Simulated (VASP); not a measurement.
# ZrO2 (Fm-3m) in VASP: single point with PBE+D3(BJ)

Aim: the single point of ZrO2 with PBE+D3(BJ).

Program: VASP 6.6.1. These are calculated values, not measurements. Logs are shortened: lines on timing, memory, paths and dates and some standing lists are left out, and cuts for length are marked.

## 1. The cell of the first run

Symmetry: Fm-3m, No. 225, cubic system. The conventional cell has a = 5.088 Å, b = 5.088 Å, c = 5.088 Å, α = 90.00°, β = 90.00°, γ = 90.00°. Zr (site symmetry m-3m) has 8 O at 2.20 Å within 2.9 Å. O (site symmetry -43m) has 4 Zr at 2.20 Å and 6 O at 2.54 Å within 2.9 Å.

## 2. Single point, PBE+D3(BJ)

INCAR reads:

```
SYSTEM = ZrO2
PREC = Accurate ; ENCUT = 600
EDIFF = 1E-6 ; ISMEAR = 0
SIGMA = 0.02 ; LREAL = .FALSE.
LASPH = .TRUE. ; NELM = 120
ALGO = Normal ; ISIF = 2
LWAVE = .FALSE. ; LCHARG = .FALSE.
GGA = PE ; IVDW = 12
NBANDS = 19 ; GGA_COMPAT = .FALSE.
```

KPOINTS reads:

```
Automatic mesh
0
G
  8 8 8
  0 0 0
```

POSCAR reads:

```
ZrO2
1.0
    0.0000000000      2.5437752424      2.5437752424
    2.5437752424      0.0000000000      2.5437752424
    2.5437752424      2.5437752424      0.0000000000
Zr O
1 2
Direct
    0.0000000000      0.0000000000      0.0000000000
    0.2500000000      0.2500000000      0.2500000000
    0.7500000000      0.7500000000      0.7500000000
```

Potentials or basis: VASP PAW PBE potentials, release 64 (Zr_sv, O).

Started as:

```sh
cat potpaw_PBE.64/Zr_sv/POTCAR potpaw_PBE.64/O/POTCAR > POTCAR
mpirun -np 1 vasp_std > vasp.out
```

OUTCAR:

```text
SYSTEM = ZrO2
   PREC = Accurate
   ENCUT = 600
   EDIFF = 1E-6
   ISMEAR = 0
   LREAL = .FALSE.
   LASPH = .TRUE.
   NELM = 120
   ISIF = 2
   GGA = PE
   IVDW = 12
 IVDW          = 12

 ion  position               nearest neighbor table
   1  0.000  0.000  0.000-   3 2.20   3 2.20   3 2.20   2 2.20   2 2.20   2 2.20   3 2.20   2 2.20

   2  0.250  0.250  0.250-   1 2.20   1 2.20   1 2.20   1 2.20
   3  0.750  0.750  0.750-   1 2.20   1 2.20   1 2.20   1 2.20

  LATTYP: Found a face centered cubic cell.
 ALAT       =     5.0875504848

  Lattice vectors:

 A1 = (   0.0000000000,   2.5437752424,   2.5437752424)
 A2 = (   2.5437752424,   0.0000000000,   2.5437752424)
 A3 = (   2.5437752424,   2.5437752424,   0.0000000000)

Analysis of symmetry for initial positions (statically):
=====================================================================
 Subroutine PRICEL returns:
 Original cell was already a primitive cell.

 Routine SETGRP: Setting up the symmetry group for a
 face centered cubic supercell.

 Subroutine GETGRP returns: Found 48 space group operations
 (whereof 48 operations were pure point group operations)
 out of a pool of 48 trial point group operations.

The static configuration has the point symmetry O_h .

Analysis of symmetry for dynamics (positions and initial velocities):
=====================================================================
 Subroutine PRICEL returns:
 Original cell was already a primitive cell.

 Routine SETGRP: Setting up the symmetry group for a
 face centered cubic supercell.

 Subroutine GETGRP returns: Found 48 space group operations
 (whereof 48 operations were pure point group operations)
 out of a pool of 48 trial point group operations.

The dynamic configuration has the point symmetry O_h .

 Subroutine INISYM returns: Found 48 space group operations
 (whereof 48 operations are pure point group operations),
 and found     1 'primitive' translations

----------------------------------------------------------------------------------------

                                     Primitive cell

  volume of cell :      32.9205

  direct lattice vectors                    reciprocal lattice vectors
     0.000000000  2.543775242  2.543775242    -0.196558246  0.196558246  0.196558246
     2.543775242  0.000000000  2.543775242     0.196558246 -0.196558246  0.196558246
     2.543775242  2.543775242  0.000000000     0.196558246  0.196558246 -0.196558246

  length of vectors
     3.597441447  3.597441447  3.597441447     0.340448869  0.340448869  0.340448869

  position of ions in fractional coordinates (direct lattice)
     0.000000000  0.000000000  0.000000000
     0.250000000  0.250000000  0.250000000
     0.750000000  0.750000000  0.750000000

  ion indices of the primitive-cell ions
   primitive index   ion index
                 1           1
                 2           2
                 3           3

----------------------------------------------------------------------------------------

 KPOINTS: Automatic mesh

Automatic generation of k-mesh.
 Grid dimensions read from file:
 generate k-points for:    8    8    8

 Generating k-lattice:

  Cartesian coordinates                     Fractional coordinates (reciprocal lattice)
    -0.024569781  0.024569781  0.024569781     0.125000000  0.000000000  0.000000000
     0.024569781 -0.024569781  0.024569781     0.000000000  0.125000000  0.000000000
     0.024569781  0.024569781 -0.024569781     0.000000000  0.000000000  0.125000000

  Length of vectors
     0.042556109  0.042556109  0.042556109

  Shift w.r.t. Gamma in fractional coordinates (k-lattice)
     0.000000000  0.000000000  0.000000000

 Subroutine IBZKPT returns following result:
 ===========================================

 Found     29 irreducible k-points:

 Following reciprocal coordinates:
            Coordinates               Weight
  0.000000  0.000000  0.000000      1.000000
  0.125000  0.000000  0.000000      8.000000
  0.250000  0.000000  0.000000      8.000000
  0.375000  0.000000  0.000000      8.000000
  0.500000  0.000000  0.000000      4.000000
  0.125000  0.125000  0.000000      6.000000
[... 16 lines left out ...]
  0.500000  0.250000  0.125000     48.000000
 -0.375000  0.250000  0.125000     24.000000
 [... further k-points ...]
   k-points           NKPTS =     29   k-points in BZ     NKDIM =     29   number of bands    NBANDS=     19
   number of dos      NEDOS =    301   number of ions     NIONS =      3
   total plane-waves  NPLWV =  27000
   dimension x,y,z NGX =    30 NGY =   30 NGZ =   30
   dimension x,y,z NGXF=    60 NGYF=   60 NGZF=   60
   ions per type =               1   2
   NGX,Y,Z   is equivalent  to a cutoff of  13.86, 13.86, 13.86 a.u.
   NGXF,Y,Z  is equivalent  to a cutoff of  27.73, 27.73, 27.73 a.u.
 SYSTEM =  ZrO2
   PREC   = accura    normal or accurate (medium, high low for compatibility)
   ISTART =      0    job   : 0-new  1-cont  2-samecut
   ICHARG =      2    charge: 1-file 2-atom 10-const
   ISPIN  =      1    spin polarized calculation?
   LNONCOLLINEAR =      F non collinear calculations
   LSORBIT =      F    spin-orbit coupling
   LASPH  =      T    aspherical Exc in radial PAW
   ENCUT  =  600.0 eV  44.10 Ry    6.64 a.u.   7.18  7.18  7.18*2*pi/ulx,y,z
   NELM   =    120;   NELMIN=  2; NELMDL= -5     # of ELM steps
   EDIFF  = 0.1E-05   stopping-criterion for ELM
   LREAL  =      F    real-space projection
   EDIFFG = 0.1E-04   stopping-criterion for IOM
   NSW    =      0    number of steps for IOM
   IBRION =     -1    ionic relax: 0-MD 1-quasi-New 2-CG
   NFREE  =      0    steps in history (QN), initial steepest desc. (CG)
   ISIF   =      2    stress and relaxation
   ISYM   =      2    0-nonsym 1-usesym 2-fastsym
   POTIM  = 0.5000    time-step for ionic-motion
   TEBEG  =    0.0;   TEEND  =   0.0 temperature during run
   PSTRESS=    0.0 pullay stress
   NELECT =      24.0000    total number of electrons
   NUPDOWN=      -1.0000    fix difference up-down
   EMIN   =  10.00;   EMAX   =-10.00  energy-range for DOS
   EFERMI =   0.00;   METHOD = LEGACY
   ISMEAR =     0;   SIGMA  =   0.02  broadening in eV -4-tet -1-fermi 0-gaus
   EFERMI_NEDOS =   21; number of points for ismear=-14 and -15
   IALGO  =     38    algorithm
   IMIX   =      4    mixing-type and parameters
     AMIX     =   0.40;   BMIX     =  1.00
     AMIX_MAG =   1.60;   BMIX_MAG =  1.00
  volume/ion in A,a.u.               =      10.97        74.05
  Fermi-wavevector in a.u.,A,eV,Ry     =   1.473409  2.784338 29.537332  2.170933
  Thomas-Fermi vector in A             =   2.588305
   LORBIT       =      0    0 simple, 1 ext, 2 COOP (PROOUT), +10 PAW based schemes
   GGA     = PE    functional components
   LHFCALC =     F    Hartree Fock is set to
   AEXX    =    0.0000 exact exchange contribution
   IVDW    =    12    specifies the selected vdW correction
   LEPSILON=     F    determine dielectric tensor
   LRPA    =     F    only Hartree local field effects (RPA)
 non-spin polarized calculation
 Gauss-broadening in eV      SIGMA  =   0.02
  energy-cutoff  :      600.00
  volume of cell :       32.92
 maximum number of plane-waves:      1121
 NGX is ok and might be reduce to    30
   NGX = 15   NGY = 15   NGZ = 15

 number of electron      23.9999995 magnetization

 Free energy of the ion-electron system (eV)
  ---------------------------------------------------
  ext. energy  EPLUGINS =         0.00000000
  ---------------------------------------------------
  free energy    TOTEN  =       -28.56450815 eV

  energy without entropy =      -28.56450815  energy(sigma->0) =      -28.56450815

 E-fermi :   7.4495     XC(G=0): -11.7903

 val. band max:        7.2378692720   @ k =   0.5000   0.5000   0.0000
 cond. band min:      10.5959661374   @ k =   0.0000   0.0000   0.0000
 fundamental gap:      3.3580968654
 Fermi energy:         7.4495268081

 k-point     1 :       0.0000    0.0000    0.0000
  band No.  band energies     occupation
      1     -40.8429      2.00000
      2     -18.6634      2.00000
      3     -18.6634      2.00000
      4     -18.6634      2.00000
      5     -10.9648      2.00000
      6      -8.4027      2.00000
[... 11 lines left out ...]
     18      16.6223      0.00000
     19      21.6358      0.00000

 k-point     2 :       0.1250    0.0000    0.0000
  band No.  band energies     occupation
      1     -40.8361      2.00000
      2     -18.7757      2.00000
      3     -18.6739      2.00000
      4     -18.6739      2.00000
      5     -10.7473      2.00000
      6      -8.5590      2.00000
[... 11 lines left out ...]
     18      16.3946      0.00000
     19      21.3020      0.00000

 k-point     3 :       0.2500    0.0000    0.0000
  band No.  band energies     occupation
      1     -40.8194      2.00000
      2     -19.0283      2.00000
      3     -18.6988      2.00000
      4     -18.6988      2.00000
      5     -10.2798      2.00000
      6      -8.8384      2.00000
[... 11 lines left out ...]
     18      16.3394      0.00000
     19      20.6183      0.00000

 k-point     4 :       0.3750    0.0000    0.0000
  band No.  band energies     occupation
      1     -40.8027      2.00000
      2     -19.2599      2.00000
      3     -18.7236      2.00000
      4     -18.7236      2.00000
      5     -10.0155      2.00000
      6      -8.8609      2.00000
[... 11 lines left out ...]
     18      16.6422      0.00000
     19      20.7150      0.00000

 k-point     5 :       0.5000    0.0000    0.0000
  band No.  band energies     occupation
      1     -40.7958      2.00000
      2     -19.3507      2.00000
      3     -18.7338      2.00000
      4     -18.7338      2.00000
      5     -10.0045      2.00000
      6      -8.7559      2.00000
[... 11 lines left out ...]
     18      16.2820      0.00000
     19      21.2679      0.00000

 k-point     6 :       0.1250    0.1250    0.0000
  band No.  band energies     occupation
      1     -40.8338      2.00000
      2     -18.7885      2.00000
      3     -18.6895      2.00000
      4     -18.6895      2.00000
      5     -10.6688      2.00000
      6      -8.6154      2.00000
[... 11 lines left out ...]
     18      16.3207      0.00000
     19      21.3913      0.00000

 k-point     7 :       0.2500    0.1250    0.0000
  band No.  band energies     occupation
      1     -40.8204      2.00000
      2     -18.9753      2.00000
      3     -18.7190      2.00000
      4     -18.7180      2.00000
      5     -10.2587      2.00000
      6      -8.8725      2.00000
[... 11 lines left out ...]
     18      16.2597      0.00000
     19      21.1426      0.00000

 k-point     8 :       0.3750    0.1250    0.0000
  band No.  band energies     occupation
      1     -40.8037      2.00000
      2     -19.1906      2.00000
      3     -18.7660      2.00000
      4     -18.7427      2.00000
      5      -9.8916      2.00000
      6      -8.9971      2.00000
[... 256 lines left out ...]
 k-point    20 :      -0.3750    0.3750    0.0000
  band No.  band energies     occupation
      1     -40.7815      2.00000
      2     -19.2577      2.00000
      3     -19.0191      2.00000
      4     -18.8047      2.00000
      5      -9.4486      2.00000
      6      -9.0154      2.00000
[... 11 lines left out ...]
     18      19.4119      0.00000
     19      22.0577      0.00000

 k-point    21 :       0.5000    0.5000    0.0000
  band No.  band energies     occupation
      1     -40.7802      2.00000
      2     -19.4058      2.00000
      3     -18.8385      2.00000
      4     -18.8385      2.00000
      5      -9.6189      2.00000
      6      -8.8405      2.00000
[... 11 lines left out ...]
     18      20.7213      0.00000
     19      20.9120      0.00000

 k-point    22 :       0.3750    0.2500    0.1250
  band No.  band energies     occupation
      1     -40.8070      2.00000
      2     -19.1071      2.00000
      3     -18.8100      2.00000
      4     -18.7316      2.00000
      5      -9.8485      2.00000
      6      -9.0915      2.00000
[... 11 lines left out ...]
     18      17.0110      0.00000
     19      21.4101      0.00000

 k-point    23 :       0.5000    0.2500    0.1250
  band No.  band energies     occupation
      1     -40.7936      2.00000
      2     -19.2164      2.00000
      3     -18.9020      2.00000
      4     -18.7599      2.00000
      5      -9.5942      2.00000
      6      -9.1122      2.00000
[... 11 lines left out ...]
     18      17.8174      0.00000
     19      21.5818      0.00000

 k-point    24 :      -0.3750    0.2500    0.1250
  band No.  band energies     occupation
      1     -40.7880      2.00000
      2     -19.2573      2.00000
      3     -18.9406      2.00000
      4     -18.7737      2.00000
      5      -9.6081      2.00000
      6      -8.9888      2.00000
[... 11 lines left out ...]
     18      17.9174      0.00000
     19      21.8424      0.00000

 [... further k-points ...]

------------------------ aborting loop because EDIFF is reached ----------------------------------------

 Edisp (eV)   -0.80223

 E8    (eV) :    -0.3429

  FORCE on cell =-STRESS in cart. coord.  units (eV):
  Direction    XX          YY          ZZ          XY          YZ          ZX
  --------------------------------------------------------------------------------------
  -------------------------------------------------------------------------------------
  Total       0.01823     0.01823     0.01823    -0.00000     0.00000     0.00000
  in kB       0.88708     0.88708     0.88708    -0.00000     0.00000     0.00000
  external pressure =        0.89 kB  Pullay stress =        0.00 kB

 VOLUME and BASIS-vectors are now :
 -----------------------------------------------------------------------------
  energy-cutoff  :      600.00
  volume of cell :       32.92
      direct lattice vectors                 reciprocal lattice vectors
     0.000000000  2.543775242  2.543775242    -0.196558246  0.196558246  0.196558246
     2.543775242  0.000000000  2.543775242     0.196558246 -0.196558246  0.196558246
     2.543775242  2.543775242  0.000000000     0.196558246  0.196558246 -0.196558246

 POSITION                                       TOTAL-FORCE (eV/Angst)
 -----------------------------------------------------------------------------------
      0.00000      0.00000      0.00000        -0.000000     -0.000000      0.000000
      1.27189      1.27189      1.27189         0.000000      0.000000      0.000000
      3.81566      3.81566      3.81566        -0.000000     -0.000000     -0.000000
 -----------------------------------------------------------------------------------
    total drift:                                0.000000     -0.000000      0.000000

  FREE ENERGIE OF THE ION-ELECTRON SYSTEM (eV)
  ---------------------------------------------------
  free  energy   TOTEN  =       -29.3667387184 eV

  energy  without entropy=      -29.3667387184  energy(sigma->0) =      -29.36673872
```

Wall time 42 s (1 thread of Intel Xeon 8259CL, shared host); peak memory 0.19 GiB.

What came out:

```yaml
Free_energy: -29.3667 eV
Pressure: 0.1 GPa
Band_gap_on_the_k_mesh: 3.36 eV (least direct gap 3.80 eV)
Dispersion_energy_per_atom: -0.267 eV
```
